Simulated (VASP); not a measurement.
# Mg (Im-3m) in VASP: further runs

The runs below take Mg through single point, with PBE, r2SCAN.

Program: VASP 6.6.1. These are calculated values, not measurements. Logs are shortened: lines on timing, memory, paths and dates and some standing lists are left out, and cuts for length are marked.

## 1. The cell of the first run

Symmetry: Im-3m, No. 229, cubic system. The conventional cell has a = 3.575 Å, b = 3.575 Å, c = 3.575 Å, α = 90.00°, β = 90.00°, γ = 90.00°. Within 4.1 Å of Mg (site symmetry m-3m) lie 14 Mg at 3.10 to 3.58 Å.

This isn't the form of Mg at room conditions, which is hcp.

## 2. Single point, PBE (22.85 Å³/atom)

Contents of INCAR:

```
  ALGO = Normal
  EDIFF = 1E-6
  ENCUT = 600
  GGA = PE
  GGA_COMPAT = F
  ISIF = 2
  ISMEAR = 0
  LASPH = T
  LCHARG = T
  LELF = T
  LREAL = F
  LVHAR = T
  LWAVE = F
  NBANDS = 7
  NELM = 120
  PREC = Accurate
  SIGMA = 0.05
```

Contents of KPOINTS:

```
k-points
0
Gamma
  8 8 8
```

Contents of POSCAR:

```
Mg
1.0
   -1.7876214301      1.7876214301      1.7876214301
    1.7876214301     -1.7876214301      1.7876214301
    1.7876214301      1.7876214301     -1.7876214301
Mg
1
Direct
    0.0000000000      0.0000000000      0.0000000000
```

Potentials or basis: VASP PAW PBE potentials, release 64 (Mg).

Started as:

```console
> cat potpaw_PBE.64/Mg/POTCAR > POTCAR
> mpirun -np 1 vasp_std > vasp.out
```

OUTCAR:

```text
EDIFF = 1E-6
   ENCUT = 600
   GGA = PE
   ISIF = 2
   ISMEAR = 0
   LASPH = T
   LREAL = F
   NELM = 120
   PREC = Accurate

 ion  position               nearest neighbor table
   1  0.000  0.000  0.000-

  LATTYP: Found a body centered cubic cell.
 ALAT       =     3.5752428602

  Lattice vectors:

 A1 = (  -1.7876214301,   1.7876214301,   1.7876214301)
 A2 = (   1.7876214301,  -1.7876214301,   1.7876214301)
 A3 = (   1.7876214301,   1.7876214301,  -1.7876214301)

Analysis of symmetry for initial positions (statically):
=====================================================================
 Subroutine PRICEL returns:
 Original cell was already a primitive cell.

 Routine SETGRP: Setting up the symmetry group for a
 body centered cubic supercell.

 Subroutine GETGRP returns: Found 48 space group operations
 (whereof 48 operations were pure point group operations)
 out of a pool of 48 trial point group operations.

The static configuration has the point symmetry O_h .

Analysis of symmetry for dynamics (positions and initial velocities):
=====================================================================
 Subroutine PRICEL returns:
 Original cell was already a primitive cell.

 Routine SETGRP: Setting up the symmetry group for a
 body centered cubic supercell.

 Subroutine GETGRP returns: Found 48 space group operations
 (whereof 48 operations were pure point group operations)
 out of a pool of 48 trial point group operations.

The dynamic configuration has the point symmetry O_h .

 Subroutine INISYM returns: Found 48 space group operations
 (whereof 48 operations are pure point group operations),
 and found     1 'primitive' translations

----------------------------------------------------------------------------------------

                                     Primitive cell

  volume of cell :      22.8500

  direct lattice vectors                    reciprocal lattice vectors
    -1.787621430  1.787621430  1.787621430     0.000000000  0.279701279  0.279701279
     1.787621430 -1.787621430  1.787621430     0.279701279  0.000000000  0.279701279
     1.787621430  1.787621430 -1.787621430     0.279701279  0.279701279  0.000000000

  length of vectors
     3.096251142  3.096251142  3.096251142     0.395557342  0.395557342  0.395557342

  position of ions in fractional coordinates (direct lattice)
     0.000000000  0.000000000  0.000000000

  ion indices of the primitive-cell ions
   primitive index   ion index
                 1           1

----------------------------------------------------------------------------------------

 KPOINTS: k-points

Automatic generation of k-mesh.
 Grid dimensions read from file:
 generate k-points for:    8    8    8

 Generating k-lattice:

  Cartesian coordinates                     Fractional coordinates (reciprocal lattice)
     0.000000000  0.034962660  0.034962660     0.125000000  0.000000000  0.000000000
     0.034962660  0.000000000  0.034962660     0.000000000  0.125000000  0.000000000
     0.034962660  0.034962660  0.000000000     0.000000000  0.000000000  0.125000000

  Length of vectors
     0.049444668  0.049444668  0.049444668

  Shift w.r.t. Gamma in fractional coordinates (k-lattice)
     0.000000000  0.000000000  0.000000000

 Subroutine IBZKPT returns following result:
 ===========================================

 Found     29 irreducible k-points:

 Following reciprocal coordinates:
            Coordinates               Weight
  0.000000  0.000000  0.000000      1.000000
  0.125000  0.000000  0.000000     12.000000
  0.250000  0.000000  0.000000     12.000000
  0.375000  0.000000  0.000000     12.000000
  0.500000  0.000000  0.000000      6.000000
  0.125000  0.125000  0.000000     24.000000
[... 16 lines left out ...]
 -0.250000  0.250000  0.250000      6.000000
 -0.375000  0.375000  0.250000     24.000000
 [... further k-points ...]
   k-points           NKPTS =     29   k-points in BZ     NKDIM =     29   number of bands    NBANDS=      7
   number of dos      NEDOS =    301   number of ions     NIONS =      1
   total plane-waves  NPLWV =  21952
   dimension x,y,z NGX =    28 NGY =   28 NGZ =   28
   dimension x,y,z NGXF=    56 NGYF=   56 NGZF=   56
   ions per type =               1
   NGX,Y,Z   is equivalent  to a cutoff of  15.03, 15.03, 15.03 a.u.
   NGXF,Y,Z  is equivalent  to a cutoff of  30.07, 30.07, 30.07 a.u.
 SYSTEM =  unknown system
   PREC   = accura    normal or accurate (medium, high low for compatibility)
   ISTART =      0    job   : 0-new  1-cont  2-samecut
   ICHARG =      2    charge: 1-file 2-atom 10-const
   ISPIN  =      1    spin polarized calculation?
   LNONCOLLINEAR =      F non collinear calculations
   LSORBIT =      F    spin-orbit coupling
   LASPH  =      T    aspherical Exc in radial PAW
   ENCUT  =  600.0 eV  44.10 Ry    6.64 a.u.   6.18  6.18  6.18*2*pi/ulx,y,z
   NELM   =    120;   NELMIN=  2; NELMDL= -5     # of ELM steps
   EDIFF  = 0.1E-05   stopping-criterion for ELM
   LREAL  =      F    real-space projection
   EDIFFG = 0.1E-04   stopping-criterion for IOM
   NSW    =      0    number of steps for IOM
   IBRION =     -1    ionic relax: 0-MD 1-quasi-New 2-CG
   NFREE  =      0    steps in history (QN), initial steepest desc. (CG)
   ISIF   =      2    stress and relaxation
   ISYM   =      2    0-nonsym 1-usesym 2-fastsym
   POTIM  = 0.5000    time-step for ionic-motion
   TEBEG  =    0.0;   TEEND  =   0.0 temperature during run
   PSTRESS=    0.0 pullay stress
   NELECT =       2.0000    total number of electrons
   NUPDOWN=      -1.0000    fix difference up-down
   EMIN   =  10.00;   EMAX   =-10.00  energy-range for DOS
   EFERMI =   0.00;   METHOD = LEGACY
   ISMEAR =     0;   SIGMA  =   0.05  broadening in eV -4-tet -1-fermi 0-gaus
   EFERMI_NEDOS =   21; number of points for ismear=-14 and -15
   IALGO  =     38    algorithm
   IMIX   =      4    mixing-type and parameters
     AMIX     =   0.40;   BMIX     =  1.00
     AMIX_MAG =   1.60;   BMIX_MAG =  1.00
  volume/ion in A,a.u.               =      22.85       154.20
  Fermi-wavevector in a.u.,A,eV,Ry     =   0.726869  1.373583  7.188476  0.528338
  Thomas-Fermi vector in A             =   1.817950
   LORBIT       =      0    0 simple, 1 ext, 2 COOP (PROOUT), +10 PAW based schemes
   GGA     = PE    functional components
   LHFCALC =     F    Hartree Fock is set to
   AEXX    =    0.0000 exact exchange contribution
   IVDW    =     0    specifies the selected vdW correction
   LEPSILON=     F    determine dielectric tensor
   LRPA    =     F    only Hartree local field effects (RPA)
 non-spin polarized calculation
 Gauss-broadening in eV      SIGMA  =   0.05
  energy-cutoff  :      600.00
  volume of cell :       22.85
 maximum number of plane-waves:       784
 NGX is ok and might be reduce to    28

 number of electron       2.0000000 magnetization

 Free energy of the ion-electron system (eV)
  ---------------------------------------------------
  ext. energy  EPLUGINS =         0.00000000
  ---------------------------------------------------
  free energy    TOTEN  =        -1.47014584 eV

  energy without entropy =       -1.46927269  energy(sigma->0) =       -1.46970926

 E-fermi :   2.5291     XC(G=0):  -8.5097

 val. band max:        2.4601014832   @ k =   0.3750   0.1250   0.1250
 cond. band min:       2.5317702682   @ k =   0.5000   0.5000   0.2500
 fundamental gap:      0.0716687850
 Fermi energy:         2.5290557004

 k-point     1 :       0.0000    0.0000    0.0000
  band No.  band energies     occupation
      1      -4.2907      2.00000
      2      15.7217      0.00000
      3      15.7217      0.00000
      4      15.7217      0.00000
      5      17.7420      0.00000
      6      17.7420      0.00000
      7      17.8464      0.00000

 k-point     2 :       0.1250    0.0000    0.0000
  band No.  band energies     occupation
      1      -3.9223      2.00000
      2      12.5245      0.00000
      3      14.3567      0.00000
      4      14.4910      0.00000
      5      15.7760      0.00000
      6      16.4660      0.00000
      7      18.2922      0.00000

 k-point     3 :       0.2500    0.0000    0.0000
  band No.  band energies     occupation
      1      -2.8252      2.00000
      2       8.3141      0.00000
      3      12.7127      0.00000
      4      13.1435      0.00000
      5      14.1812      0.00000
      6      15.3786      0.00000
      7      19.3798      0.00000

 k-point     4 :       0.3750    0.0000    0.0000
  band No.  band energies     occupation
      1      -1.0255      2.00000
      2       4.6067      0.00000
      3      11.6699      0.00000
      4      12.3145      0.00000
      5      13.2206      0.00000
      6      14.5198      0.00000
      7      20.7039      0.00000

 k-point     5 :       0.5000    0.0000    0.0000
  band No.  band energies     occupation
      1       1.1815      2.00000
      2       1.7621      2.00000
      3      11.3177      0.00000
      4      12.0377      0.00000
      5      12.9008      0.00000
      6      14.2040      0.00000
      7      21.8327      0.00000
[... 161 lines left out ...]
 k-point    22 :       0.2500    0.2500    0.2500
  band No.  band energies     occupation
      1       3.8749      0.00000
      2       3.8749      0.00000
      3       3.8749      0.00000
      4       5.7280      0.00000
      5      23.0660      0.00000
      6      23.0660      0.00000
      7      24.2989      0.00000

 k-point    23 :      -0.2500    0.2500    0.2500
  band No.  band energies     occupation
      1      -1.3814      2.00000
      2       9.0837      0.00000
      3       9.0837      0.00000
      4       9.5995      0.00000
      5      11.7827      0.00000
      6      18.5904      0.00000
      7      19.7277      0.00000

 k-point    24 :      -0.3750    0.3750    0.2500
  band No.  band energies     occupation
      1       0.3905      2.00000
      2       5.9066      0.00000
      3       8.1273      0.00000
      4       9.4226      0.00000
      5      11.9725      0.00000
      6      16.9004      0.00000
      7      18.4614      0.00000

 [... further k-points ...]

------------------------ aborting loop because EDIFF is reached ----------------------------------------

  FORCE on cell =-STRESS in cart. coord.  units (eV):
  Direction    XX          YY          ZZ          XY          YZ          ZX
  --------------------------------------------------------------------------------------
  -------------------------------------------------------------------------------------
  Total       -0.0189075     -0.0189075     -0.0189075      0.0000000      0.0000000      0.0000000
  in kB       -1.3257368     -1.3257368     -1.3257368      0.0000000      0.0000000      0.0000000
  external PRESSURE =      -1.3257368 kB  Pullay stress =       0.0000000 kB

 VOLUME and BASIS-vectors are now :
 -----------------------------------------------------------------------------
  energy-cutoff  :      600.00
  volume of cell :       22.85
      direct lattice vectors                 reciprocal lattice vectors
    -1.787621430  1.787621430  1.787621430     0.000000000  0.279701279  0.279701279
     1.787621430 -1.787621430  1.787621430     0.279701279  0.000000000  0.279701279
     1.787621430  1.787621430 -1.787621430     0.279701279  0.279701279  0.000000000

 POSITION                                       TOTAL-FORCE (eV/Angst)
 -----------------------------------------------------------------------------------
      0.00000      0.00000      0.00000        -0.000000      0.000000      0.000000
 -----------------------------------------------------------------------------------
    total drift:                                0.000000     -0.000000     -0.000000

  FREE ENERGIE OF THE ION-ELECTRON SYSTEM (eV)
  ---------------------------------------------------
  free  energy   TOTEN  =        -1.4701458385 eV

  energy  without entropy=       -1.4692726880  energy(sigma->0) =       -1.46970926
```

Wall time 6.4 s (1 thread of Intel Xeon Platinum 8375C at 2.90GHz (Ice Lake), shared host); peak memory 0.15 GiB.

Results:

```
Free energy            : -1.4701 eV
Pressure               : -0.1 GPa
Band gap on the k mesh : zero (bands 1 and 2 overlap by 4.78 eV)
```

Levels at points of the mesh, in eV from the Fermi level:
```csv
k point,band 1,band 2,band 3,band 4
"(0.00, 0.00, 0.00)",-6.82,13.19,13.19,13.19
"(0.50, 0.00, 0.00)",-1.35,-0.77,8.79,9.51
"(0.50, 0.50, 0.50)",4.01,4.01,4.01,4.15
```

## 3. Single point, r2SCAN (22.51 Å³/atom)

This run uses another cell than the first one, of 22.51 Å³/atom.

Contents of POSCAR:

```
Mg
1.0
   -1.7788339266      1.7788339266      1.7788339266
    1.7788339266     -1.7788339266      1.7788339266
    1.7788339266      1.7788339266     -1.7788339266
Mg
1
Direct
    0.0000000000      0.0000000000      0.0000000000
```

Contents of INCAR.step1:

```
SYSTEM = Mg
  ALGO = Normal
  EDIFF = 1E-5
  ENCUT = 660
  GGA = PE
  GGA_COMPAT = .False.
  ISMEAR = 0
  LASPH = .True.
  LCHARG = .False.
  LREAL = .False.
  LWAVE = .True.
  NBANDS = 7
  NELM = 120
  PREC = Accurate
  SIGMA = 0.05
```

Contents of INCAR.step2:

```
SYSTEM = Mg
  ALGO = Normal
  EDIFF = 1E-6
  ENCUT = 660
  GGA_COMPAT = .False.
  ISIF = 2
  ISMEAR = 0
  ISTART = 1
  LASPH = .True.
  LCHARG = .False.
  LMIXTAU = .True.
  LREAL = .False.
  LWAVE = .False.
  METAGGA = R2SCAN
  NBANDS = 7
  NELM = 120
  PREC = Accurate
  SIGMA = 0.05
```

Contents of KPOINTS:

```
k-points
0
Gamma
  16 16 16
  0 0 0
```

Potentials or basis: VASP PAW PBE potentials, release 64 (Mg).

Started as:

```console
> cat potpaw_PBE.64/Mg/POTCAR > POTCAR
> cp INCAR.step1 INCAR
> mpirun -np 1 vasp_std > vasp.out
> cp INCAR.step2 INCAR
> mpirun -np 1 vasp_std > vasp.out
```

Run time: 76 s. Hardware: 1 thread of Intel Xeon Platinum 8375C at 2.90GHz (Ice Lake), shared host; peak memory 0.18 GiB.

Results (log left out):

* Free energy: -4.1206 eV
* Pressure: -0.3 GPa
* Band gap on the k mesh: zero (bands 1 and 2 overlap by 5.02 eV)

Levels at points of the mesh, in eV from the Fermi level:
```tsv
k point	band 1	band 2	band 3	band 4
(0.00, 0.00, 0.00)	-7.51	14.02	14.02	14.02
(0.50, 0.00, 0.00)	-1.73	-0.88	9.21	10.22
(0.50, 0.50, 0.50)	4.14	4.14	4.17	4.17
```

Caveat: the PAW data sets were made with another functional, which shifts forces and pressure a little.

(Part 1 of 2 ends here.)

The gap in the log of VASP goes by the Fermi energy; the results here count the filled bands.